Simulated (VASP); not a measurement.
Write the native input for VASP 6.6.1 that does the following.

- Task: single point
- Functional: PBEsol
- Potentials or basis: VASP PAW PBE potentials, release 64 (H, C, Cl)
- Cutoff: 520 eV
- k mesh: 3 × 3 × 1
- Occupations: fermi-dirac, width 0.05 eV
- Spin: no spin polarisation
- Dipole correction: no
- Further INCAR settings: ALGO = Normal; EDIFF = 1e-06; NBANDS = 62; NELMDL = -8

The structure of H4C16Cl3 lies in POSCAR:

```
H4C16Cl3
1.0
    5.0487420000      0.0000000000      0.0000000000
    2.5243710000      4.3723390000      0.0000000000
    0.0000000000      0.0000000000     18.4864260000
H C Cl
4 16 3
Direct
    0.1666721879      0.1666613682      0.0540937442
    0.6666779319      0.1666613682      0.0540937442
    0.1666715721      0.6666683439      0.0540937442
    0.6666575092      0.6666683439      0.0540937442
    0.1666721879      0.1666613682      0.1135968629
    0.6666779319      0.1666613682      0.1135968629
    0.1666715721      0.6666683439      0.1135968629
    0.6666575092      0.6666683439      0.1135968629
   -0.1666613682      0.3333227364      0.1414713693
    0.3333443758      0.3333227364      0.1414713693
   -0.1666619840      0.8333297121      0.1414713693
    0.3333437600      0.8333297121      0.1414713693
   -0.1668898311      0.3475256608      0.2221467795
    0.3335888157      0.3480059529      0.2236073106
   -0.1489937765      0.8321404173      0.2257764697
    0.3234628794      0.8443764310      0.2255546854
    0.0056114261      0.0021270080      0.2535914730
    0.5111979861     -0.0118472058      0.2494100266
    0.0121469309      0.5005101389      0.2523148606
    0.4950559769      0.5259884927      0.2476573893
    0.4805853080     -0.0130136295      0.3405363481
   -0.0051222978      0.5331471325      0.3514254188
    0.5429481364      0.4544478367      0.3421753886
```

These files were run (other wordings do the same):

INCAR

```
SYSTEM = H4C16Cl3
PREC = Accurate
ENCUT = 520
EDIFF = 1E-6
ISMEAR = -1
SIGMA = 0.05
LREAL = .FALSE.
LASPH = .TRUE.
NELM = 120
ALGO = Normal
ISIF = 2
LWAVE = .FALSE.
LCHARG = .FALSE.
GGA = PS
NBANDS = 62
GGA_COMPAT = .FALSE.
NELMDL = -8
```

KPOINTS

```
regular mesh
0
G
  3 3 1
  0 0 0
```

Potentials or basis: VASP PAW PBE potentials, release 64 (H, C, Cl).

Launch:

```console
$ cat potpaw_PBE.64/H/POTCAR potpaw_PBE.64/C/POTCAR potpaw_PBE.64/Cl/POTCAR > POTCAR
$ mpirun -np 1 vasp_std > vasp.out
```

It gave:

* Largest force: 3.934 eV/Å
* Band gap on the k mesh: zero (an odd number of electrons rules out a gap without spin polarisation)

Caveat: the k points lie up to 0.48 Å⁻¹ apart, too coarse for converged energies and pressures of a metal; the atoms stand as in a frame of molecular dynamics; there is no dipole correction, which matters where the two faces differ; the PAW data sets were made with another functional, which shifts forces and pressure a little; an odd number of electrons without spin polarisation forces a metal; a magnetic or distorted state may lie lower.

It took 12 min on 1 thread of Intel Xeon 8259CL, with other jobs on the host, peak memory 0.56 GiB.
